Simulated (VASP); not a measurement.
**CrCoC6N6: relaxation of cell and atoms with PBE**

The system is CrCoC6N6.

```
Cr Co C N
1.0
     0.00000    5.11550    5.11550
     5.11550    0.00000    5.11550
     5.11550    5.11550    0.00000
Cr Co C N
1 1 6 6
Direct
  0.00000 0.00000 0.00000
  0.50000 0.50000 0.50000
  0.81058 0.18942 0.18942
  0.18942 0.81058 0.18942
  0.18942 0.18942 0.81058
  0.18942 0.81058 0.81058
  0.81058 0.18942 0.81058
  0.81058 0.81058 0.18942
  0.69622 0.30378 0.30378
  0.30378 0.69622 0.30378
  0.30378 0.30378 0.69622
  0.30378 0.69622 0.69622
  0.69622 0.30378 0.69622
  0.69622 0.69622 0.30378
```

```yaml
Program: VASP 6.6.1
Task: relaxation of cell and atoms
Functional: PBE
Potentials_or_basis: VASP PAW PBE potentials, release 64 (Cr_pv, Co, C, N)
Cutoff: 600 eV
k_mesh: 4 × 4 × 4
Occupations: gaussian, width 0.1 eV
Spin: collinear spin, ferromagnetic start
Starting_moments: "[3.0, 3.0, 0.0, 0.0, 0.0, 0.0, 0.0, 0.0, 0.0, 0.0, 0.0, 0.0, 0.0, 0.0] μB"
Dipole_correction: no
Further_INCAR_settings: ALGO = Normal; EDIFF = 1e-07; IBRION = 2; EDIFFG = -0.04; NSW = 90; ISIF = 3
```

| Property | Result |
| --- | --- |
| Relaxed volume | 18.68 Å³/atom |
| Relaxed cell | a = 7.178 Å, b = 7.178 Å, c = 7.178 Å, α = 60.00°, β = 60.00°, γ = 60.00° |
| Space group after relaxing (to 0.1 Å) | Fm-3m (No. 225) |
| Energy gained by relaxing | 79.2 meV/atom |
| Ionic steps | 6 |
| Pressure after relaxing | -0.2 GPa |
| Largest force after relaxing | 0.021 eV/Å |
| Band gap on the k mesh | 1.85 eV |
| Net moment | 3.00 μB per cell |
| Site moments | Cr +2.54; Co +0.04; C -0.05; N +0.07 μB |
| Valence electrons inside the program's atomic spheres | Cr 10.89; Co 8.62; C 2.58; N 3.89 |

Forces on the atoms (eV/Å):
```
Cr   0.000  0.000  0.000
Co   0.000  0.000  0.000
C    0.001  0.000  0.000
C    0.000  0.001  0.000
C    0.000  0.000  0.001
C   -0.001  0.000  0.000
C    0.000 -0.001  0.000
C    0.000  0.000 -0.001
N   -0.021  0.000  0.000
N    0.000 -0.021  0.000
N    0.000  0.000 -0.021
N    0.021  0.000  0.000
N    0.000  0.021  0.000
N    0.000  0.000  0.021
```

The path:
```
step  energy change (eV)  largest force (eV/Å)  pressure (GPa)  volume (Å³)
   1              0.0000                1.4652           -0.82       267.73
   2             -0.9048                1.0702           -0.51       263.96
   3             -1.1001                0.6170            0.60       261.20
   4             -1.1011                0.5889            0.49       261.39
   5              0.0756                6.2915           -7.05       263.21
   6             -1.1091                0.0206           -0.19       261.52
```

Final structure:
```cif
data_structure
_symmetry_space_group_name_H-M 'P 1'
_symmetry_Int_Tables_number 1
_cell_length_a 7.1781
_cell_length_b 7.1781
_cell_length_c 7.1781
_cell_angle_alpha 60.000
_cell_angle_beta 60.000
_cell_angle_gamma 60.000
_cell_volume 261.52
loop_
_atom_site_label
_atom_site_type_symbol
_atom_site_fract_x
_atom_site_fract_y
_atom_site_fract_z
_atom_site_occupancy
Cr1 Cr 0.00000 0.00000 0.00000 1
Co1 Co 0.50000 0.50000 0.50000 1
C1 C 0.79918 0.20082 0.20082 1
C2 C 0.20082 0.79918 0.20082 1
C3 C 0.20082 0.20082 0.79918 1
C4 C 0.20082 0.79918 0.79918 1
C5 C 0.79918 0.20082 0.79918 1
C6 C 0.79918 0.79918 0.20082 1
N1 N 0.68420 0.31580 0.31580 1
N2 N 0.31580 0.68420 0.31580 1
N3 N 0.31580 0.31580 0.68420 1
N4 N 0.31580 0.68420 0.68420 1
N5 N 0.68420 0.31580 0.68420 1
N6 N 0.68420 0.68420 0.31580 1
```

Levels at points of the mesh, in eV from the valence-band top:
Spin up:
| k point | band 36 | band 37 | band 38 | band 39 | band 40 | band 41 | band 42 | band 43 |
| --- | --- | --- | --- | --- | --- | --- | --- | --- |
| (0.00, 0.00, 0.00) | -1.56 | 0.00 | 0.00 | 0.00 | 1.86 | 1.86 | 4.46 | 4.46 |
| (0.50, 0.00, 0.00) | -0.78 | -0.29 | -0.25 | -0.25 | 2.12 | 2.12 | 4.26 | 4.26 |
| (0.50, 0.50, 0.00) | -0.72 | -0.06 | -0.06 | 0.00 | 1.85 | 2.01 | 4.21 | 4.50 |
Spin down:
| k point | band 32 | band 33 | band 34 | band 35 | band 36 | band 37 | band 38 | band 39 | band 40 | band 41 |
| --- | --- | --- | --- | --- | --- | --- | --- | --- | --- | --- |
| (0.00, 0.00, 0.00) | -1.80 | -1.80 | -1.19 | -1.19 | -1.19 | 1.95 | 1.95 | 1.95 | 2.00 | 2.00 |
| (0.50, 0.00, 0.00) | -1.82 | -1.82 | -0.78 | -0.78 | -0.73 | 1.87 | 1.95 | 1.95 | 2.18 | 2.18 |
| (0.50, 0.50, 0.00) | -1.80 | -1.58 | -1.20 | -0.66 | -0.66 | 1.96 | 2.00 | 2.08 | 2.19 | 2.19 |

Wall time 17 min on 4 MPI ranks on Oxide Virtual Turin-like Processor, with other jobs on the host, peak memory 0.87 GiB a rank.

A k mesh can miss the band edges.
